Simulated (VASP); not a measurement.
# ZnCo2 (P-3m1) in VASP: single point with LDA

Aim: the single point of ZnCo2 with LDA.

All numbers are computed with VASP 6.6.1; they aren't measurements. Logs are shortened: lines on timing, memory, paths and dates and some standing lists are left out, and cuts for length are marked.

## (1) The cell of the first run

Symmetry: P-3m1, No. 164, trigonal system. Conventional cell: a = 2.570 Å, b = 2.570 Å, c = 6.207 Å, α = 90.00°, β = 90.00°, γ = 120.00°. Within 3.4 Å of Zn (site symmetry -3m) lie 6 Zn at 2.57 Å and 6 Co at 2.61 Å. Co (site symmetry 3m) has 9 Co at 2.41 to 2.57 Å and 3 Zn at 2.61 Å within 3.2 Å.

## (2) Single point, LDA, collinear spin, antiferromagnetic start

INCAR reads:

```
  ALGO = Normal
  EDIFF = 1E-6
  ENCUT = 600
  GGA = CA
  GGA_COMPAT = F
  ISIF = 2
  ISMEAR = 1
  ISPIN = 2
  LASPH = T
  LCHARG = F
  LMAXMIX = 4
  LORBIT = 11
  LREAL = F
  LWAVE = F
  MAGMOM = 0 2.5 -2.5
  NBANDS = 26
  NELM = 200
  PREC = Accurate
  SIGMA = 0.1
```

KPOINTS reads:

```
k-points
0
Gamma
  8 8 3
```

POSCAR reads:

```
ZnCo2
1.0
    2.5695450000      0.0000000000      0.0000000000
   -1.2847720000      2.2252910000      0.0000000000
    0.0000000000      0.0000000000      6.2070650000
Zn Co
1 2
Direct
    0.0000000000      0.0000000000      0.0000000000
    0.3333333333      0.6666666667      0.6532710000
    0.6666666667      0.3333333333      0.3467290000
```

Potentials or basis: VASP PAW LDA potentials, release 64 (Zn, Co).

Started as:

```console
cat potpaw_LDA.64/Zn/POTCAR potpaw_LDA.64/Co/POTCAR > POTCAR
mpirun -np 1 vasp_std > vasp.out
```

OUTCAR:

```text
EDIFF = 1E-6
   ENCUT = 600
   GGA = CA
   ISIF = 2
   ISMEAR = 1
   ISPIN = 2
   LASPH = T
   LORBIT = 11
   LREAL = F
   NELM = 200
   PREC = Accurate

 ion  position               nearest neighbor table
   1  0.000  0.000  0.000-   2 2.61   3 2.61   2 2.61   3 2.61   3 2.61   2 2.61
   2  0.333  0.667  0.653-   3 2.41   3 2.41   3 2.41   1 2.61   1 2.61   1 2.61
   3  0.667  0.333  0.347-   2 2.41   2 2.41   2 2.41   1 2.61   1 2.61   1 2.61

  LATTYP: Found a hexagonal cell.
 ALAT       =     2.5695450000
 C/A-ratio  =     2.4156280587

  Lattice vectors:

 A1 = (   2.5695450000,   0.0000000000,   0.0000000000)
 A2 = (  -1.2847720000,   2.2252910000,   0.0000000000)
 A3 = (   0.0000000000,   0.0000000000,   6.2070650000)

Analysis of symmetry for initial positions (statically):
=====================================================================
 Subroutine PRICEL returns:
 Original cell was already a primitive cell.

 Routine SETGRP: Setting up the symmetry group for a
 hexagonal supercell.

 Subroutine GETGRP returns: Found 12 space group operations
 (whereof 12 operations were pure point group operations)
 out of a pool of 24 trial point group operations.

The static configuration has the point symmetry D_3d.

Analysis of symmetry for dynamics (positions and initial velocities):
=====================================================================
 Subroutine PRICEL returns:
 Original cell was already a primitive cell.

 Routine SETGRP: Setting up the symmetry group for a
 hexagonal supercell.

 Subroutine GETGRP returns: Found 12 space group operations
 (whereof 12 operations were pure point group operations)
 out of a pool of 24 trial point group operations.

The dynamic configuration has the point symmetry D_3d.

Analysis of structural, dynamic, and magnetic symmetry:
=====================================================================
 Subroutine PRICEL returns:
 Original cell was already a primitive cell.

 Routine SETGRP: Setting up the symmetry group for a
 hexagonal supercell.

 Subroutine GETGRP returns: Found 12 space group operations
 (whereof 12 operations were pure point group operations)
 out of a pool of 24 trial point group operations.

The overall configuration has the point symmetry D_3d.

 Subroutine INISYM returns: Found 12 space group operations
 (whereof 12 operations are pure point group operations),
 and found     1 'primitive' translations

----------------------------------------------------------------------------------------

                                     Primitive cell

  volume of cell :      35.4919

  direct lattice vectors                    reciprocal lattice vectors
     2.569545000  0.000000000  0.000000000     0.389173959  0.224689627  0.000000000
    -1.284772000  2.225291000  0.000000000     0.000000000  0.449379429  0.000000000
     0.000000000  0.000000000  6.207065000     0.000000000  0.000000000  0.161106739

  length of vectors
     2.569545000  2.569544537  6.207065000     0.449379348  0.449379429  0.161106739

  position of ions in fractional coordinates (direct lattice)
     0.000000000  0.000000000  0.000000000
     0.333333333  0.666666667  0.653271000
     0.666666667  0.333333333  0.346729000

  ion indices of the primitive-cell ions
   primitive index   ion index
                 1           1
                 2           2
                 3           3

----------------------------------------------------------------------------------------

 KPOINTS: k-points

Automatic generation of k-mesh.
 Grid dimensions read from file:
 generate k-points for:    8    8    3

 Generating k-lattice:

  Cartesian coordinates                     Fractional coordinates (reciprocal lattice)
     0.048646745  0.028086203  0.000000000     0.125000000  0.000000000  0.000000000
     0.000000000  0.056172429  0.000000000     0.000000000  0.125000000  0.000000000
     0.000000000  0.000000000  0.053702246     0.000000000  0.000000000  0.333333333

  Length of vectors
     0.056172419  0.056172429  0.053702246

  Shift w.r.t. Gamma in fractional coordinates (k-lattice)
     0.000000000  0.000000000  0.000000000

 Subroutine IBZKPT returns following result:
 ===========================================

 Found     25 irreducible k-points:

 Following reciprocal coordinates:
            Coordinates               Weight
  0.000000  0.000000  0.000000      1.000000
  0.125000  0.000000  0.000000      6.000000
  0.250000  0.000000  0.000000      6.000000
  0.375000  0.000000  0.000000      6.000000
  0.500000  0.000000  0.000000      3.000000
  0.125000  0.125000  0.000000      6.000000
[... 16 lines left out ...]
 -0.125000  0.500000  0.333333     12.000000
  0.250000  0.250000  0.333333     12.000000
   k-points           NKPTS =     25   k-points in BZ     NKDIM =     25   number of bands    NBANDS=     26
   number of dos      NEDOS =    301   number of ions     NIONS =      3
   total plane-waves  NPLWV =  28800
   dimension x,y,z NGX =    24 NGY =   24 NGZ =   50
   dimension x,y,z NGXF=    48 NGYF=   48 NGZF=  100
   ions per type =               1   2
   NGX,Y,Z   is equivalent  to a cutoff of  15.53, 15.53, 13.39 a.u.
   NGXF,Y,Z  is equivalent  to a cutoff of  31.06, 31.06, 26.78 a.u.
 SYSTEM =  unknown system
   PREC   = accura    normal or accurate (medium, high low for compatibility)
   ISTART =      0    job   : 0-new  1-cont  2-samecut
   ICHARG =      2    charge: 1-file 2-atom 10-const
   ISPIN  =      2    spin polarized calculation?
   LNONCOLLINEAR =      F non collinear calculations
   LSORBIT =      F    spin-orbit coupling
   LASPH  =      T    aspherical Exc in radial PAW
   ENCUT  =  600.0 eV  44.10 Ry    6.64 a.u.   5.13  5.13 12.40*2*pi/ulx,y,z
   NELM   =    200;   NELMIN=  2; NELMDL= -5     # of ELM steps
   EDIFF  = 0.1E-05   stopping-criterion for ELM
   LREAL  =      F    real-space projection
   EDIFFG = 0.1E-04   stopping-criterion for IOM
   NSW    =      0    number of steps for IOM
   IBRION =     -1    ionic relax: 0-MD 1-quasi-New 2-CG
   NFREE  =      0    steps in history (QN), initial steepest desc. (CG)
   ISIF   =      2    stress and relaxation
   ISYM   =      2    0-nonsym 1-usesym 2-fastsym
   POTIM  = 0.5000    time-step for ionic-motion
   TEBEG  =    0.0;   TEEND  =   0.0 temperature during run
   PSTRESS=    0.0 pullay stress
   NELECT =      30.0000    total number of electrons
   NUPDOWN=      -1.0000    fix difference up-down
   EMIN   =  10.00;   EMAX   =-10.00  energy-range for DOS
   EFERMI =   0.00;   METHOD = LEGACY
   ISMEAR =     1;   SIGMA  =   0.10  broadening in eV -4-tet -1-fermi 0-gaus
   EFERMI_NEDOS =   21; number of points for ismear=-14 and -15
   IALGO  =     38    algorithm
   IMIX   =      4    mixing-type and parameters
     AMIX     =   0.40;   BMIX     =  1.00
     AMIX_MAG =   1.60;   BMIX_MAG =  1.00
  volume/ion in A,a.u.               =      11.83        79.84
  Fermi-wavevector in a.u.,A,eV,Ry     =   1.547885  2.925079 32.598868  2.395949
  Thomas-Fermi vector in A             =   2.652915
   LORBIT       =     11    0 simple, 1 ext, 2 COOP (PROOUT), +10 PAW based schemes
   GGA     = CA    functional components
   LHFCALC =     F    Hartree Fock is set to
   AEXX    =    0.0000 exact exchange contribution
   IVDW    =     0    specifies the selected vdW correction
   LEPSILON=     F    determine dielectric tensor
   LRPA    =     F    only Hartree local field effects (RPA)
 spin polarized calculation
 Methfessel and Paxton  Order N= 1 SIGMA  =   0.10
  energy-cutoff  :      600.00
  volume of cell :       35.49
 maximum number of plane-waves:      1197
 NGX is ok and might be reduce to    24

 number of electron      30.0000004 magnetization       0.0000000

 number of electron      30.0000004 magnetization      -0.0000000

 Free energy of the ion-electron system (eV)
  ---------------------------------------------------
  ext. energy  EPLUGINS =         0.00000000
  ---------------------------------------------------
  free energy    TOTEN  =       -17.74197344 eV

  energy without entropy =      -17.74889638  energy(sigma->0) =      -17.74428109

 E-fermi :   7.1589     XC(G=0): -13.2480

 val. band max:        7.1386566737   @ k =   0.2500   0.2500   0.0000
 cond. band min:       7.1867413043   @ k =   0.3750   0.0000   0.3333
 fundamental gap:      0.0480846306
 Fermi energy:         7.1588904406

 spin component 1

 k-point     1 :       0.0000    0.0000    0.0000
  band No.  band energies     occupation
      1      -2.8021      1.00000
      2      -0.9070      1.00000
      3      -0.3810      1.00000
      4      -0.3810      1.00000
      5       0.2499      1.00000
      6       0.2499      1.00000
[... 18 lines left out ...]
     25      29.4189      0.00000
     26      29.5402      0.00000
[... 644 lines left out ...]
      4      -0.1237      1.00000
      5       0.0093      1.00000
      6       3.2212      1.00000
[... 18 lines left out ...]
     25      21.1074      0.00000
     26      23.3924      0.00000

 [... further k-points ...]

 spin component 2

 k-point     1 :       0.0000    0.0000    0.0000
  band No.  band energies     occupation
      1      -2.8021      1.00000
      2      -0.9070      1.00000
      3      -0.3810      1.00000
      4      -0.3810      1.00000
      5       0.2499      1.00000
      6       0.2499      1.00000
[... 18 lines left out ...]
     25      29.4261      0.00000
     26      29.5402      0.00000
[... 644 lines left out ...]
      4      -0.1237      1.00000
      5       0.0093      1.00000
      6       3.2212      1.00000
[... 18 lines left out ...]
     25      21.1074      0.00000
     26      23.3924      0.00000

 [... further k-points ...]

------------------------ aborting loop because EDIFF is reached ----------------------------------------

  FORCE on cell =-STRESS in cart. coord.  units (eV):
  Direction    XX          YY          ZZ          XY          YZ          ZX
  --------------------------------------------------------------------------------------
  -------------------------------------------------------------------------------------
  Total       -4.2994438     -4.2994429     -4.4259710     -0.0000010      0.0000000      0.0000000
  in kB     -194.0856956   -194.0856526   -199.7973903     -0.0000436      0.0000000      0.0000000
  external PRESSURE =    -195.9895795 kB  Pullay stress =       0.0000000 kB

 VOLUME and BASIS-vectors are now :
 -----------------------------------------------------------------------------
  energy-cutoff  :      600.00
  volume of cell :       35.49
      direct lattice vectors                 reciprocal lattice vectors
     2.569545000  0.000000000  0.000000000     0.389173959  0.224689627  0.000000000
    -1.284772000  2.225291000  0.000000000     0.000000000  0.449379429  0.000000000
     0.000000000  0.000000000  6.207065000     0.000000000  0.000000000  0.161106739

 POSITION                                       TOTAL-FORCE (eV/Angst)
 -----------------------------------------------------------------------------------
      0.00000      0.00000      0.00000         0.000000      0.000000      0.000000
      0.00000      1.48353      4.05490        -0.000000     -0.000000     -0.270524
      1.28477      0.74176      2.15217         0.000000      0.000000      0.270524
 -----------------------------------------------------------------------------------
    total drift:                               -0.000000      0.000000      0.000000

  FREE ENERGIE OF THE ION-ELECTRON SYSTEM (eV)
  ---------------------------------------------------
  free  energy   TOTEN  =       -17.7419734431 eV

  energy  without entropy=      -17.7488963791  energy(sigma->0) =      -17.74428109

 total charge

# of ion       s       p       d       tot
------------------------------------------
    1        0.615   0.570   9.744  10.929
    2        0.454   0.462   7.298   8.214
    3        0.454   0.462   7.298   8.214
--------------------------------------------------
tot          1.524   1.495  24.339  27.357

 magnetization (x)

# of ion       s       p       d       tot
------------------------------------------
    1        0.000   0.000   0.000   0.000
    2       -0.001   0.003   0.750   0.752
    3        0.001  -0.003  -0.750  -0.752
--------------------------------------------------
tot          0.000   0.000   0.000   0.000
```

It took 40 s on 1 thread of Intel Xeon 8481C, shared host; peak memory 0.19 GiB.

What came out:

```
Free energy                                           : -17.7420 eV
Pressure                                              : -19.6 GPa
Largest force                                         : 0.271 eV/Å
Band gap on the k mesh                                : zero (filled and empty bands overlap)
Net moment                                            : 0.00 μB per cell
Site moments                                          : Zn +0.00; Co +0.75, -0.75 μB
Valence electrons inside the program's atomic spheres : Zn 10.93; Co 8.21
```

Forces in eV/Å, atoms in the order of the input:
```
Zn   0.000  0.000  0.000
Co   0.000  0.000 -0.271
Co   0.000  0.000  0.271
```

Levels at points of the mesh, in eV from the Fermi level:
Spin up:
| k point | band 12 | band 13 | band 14 | band 15 | band 16 | band 17 | band 18 | band 19 |
| --- | --- | --- | --- | --- | --- | --- | --- | --- |
| (0.00, 0.00, 0.00) | -1.39 | -1.39 | -1.27 | -0.56 | -0.56 | 0.17 | 0.17 | 7.98 |
| (0.50, 0.00, 0.00) | -1.57 | -0.11 | 0.10 | 0.62 | 0.72 | 0.95 | 2.24 | 3.85 |
Spin down:
```csv
k point,band 11,band 12,band 13,band 14,band 15,band 16,band 17,band 18,band 19,band 20
"(0.00, 0.00, 0.00)",-1.82,-1.39,-1.39,-1.27,-0.56,-0.56,0.17,0.17,7.98,10.23
"(0.50, 0.00, 0.00)",-1.59,-1.57,-0.11,0.10,0.62,0.72,0.95,2.24,3.85,6.63
```

Caveat: the cell stands under tension; the antiferromagnetic order is the one typed at the start, and another may lie lower.

The gap in the log of VASP goes by the Fermi energy; the results here count the filled bands.